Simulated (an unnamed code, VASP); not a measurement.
Two plane-wave programs on GaN

```
CELL_PARAMETERS angstrom
-3.18000 0.00000 0.00000
-1.59000 -2.75396 0.00000
0.00000 0.00000 11.83200
ATOMIC_POSITIONS crystal
Ga 0.33333 0.33333 0.57305
Ga 0.33333 0.33333 0.13644
Ga 0.66667 0.66667 0.79136
Ga 0.66667 0.66667 0.35475
N 0.33333 0.33333 0.73678
N 0.33333 0.33333 0.30017
N 0.66667 0.66667 0.08186
N 0.66667 0.66667 0.51848
```

Alike in both runs: task single point; functional r2SCAN; k mesh 10 × 10 × 3; occupations gaussian, width 0.05 eV; no spin polarisation.

|  | VASP | unnamed code |
| --- | --- | --- |
| version | VASP 6.6.1 | unnamed code |
| potentials or method | VASP PAW PBE potentials, release 64 (Ga_d, N), cutoff 520 eV | scalar-relativistic, plane waves, PAW |
| valence electrons in the cell | 72 | 72 |

The unnamed code gave:

```
gap on the k mesh at the Fermi level (eV)                     : none
pressure (GPa)                                                : -1.8
traceless stress, the component that is largest in VASP (GPa) : -2.19
rms of the force components (eV/Å)                            : 0.787
```

Problem. Which values does VASP return?

Solution. gap on the k mesh at the Fermi level (eV): none; pressure (GPa): -0.9; traceless stress, the component that is largest in VASP (GPa): -2.44; rms of the force components (eV/Å): 0.791.

VASP's potentials were made for PBE, not for r2SCAN. Atom by atom the forces differ by 0.020 eV/Å (rms over components). A gap of «none» marks a metal or a gap that the smearing closes.

Time and hardware:

- unnamed code: 9.2 s of wall time on 2 threads of a virtual AMD Turin (Zen 5), started by `dft run input.yaml --threads 2 --pin off --max-ram 5120MiB --backend cpu --events-out ev --progress --plain --runs-dir out`.

Each time is that of a single run on a host shared with other jobs, which can slow it. A run may also have computed things that aren't shown. The unnamed code was a development build. These times show the scale of the cost.
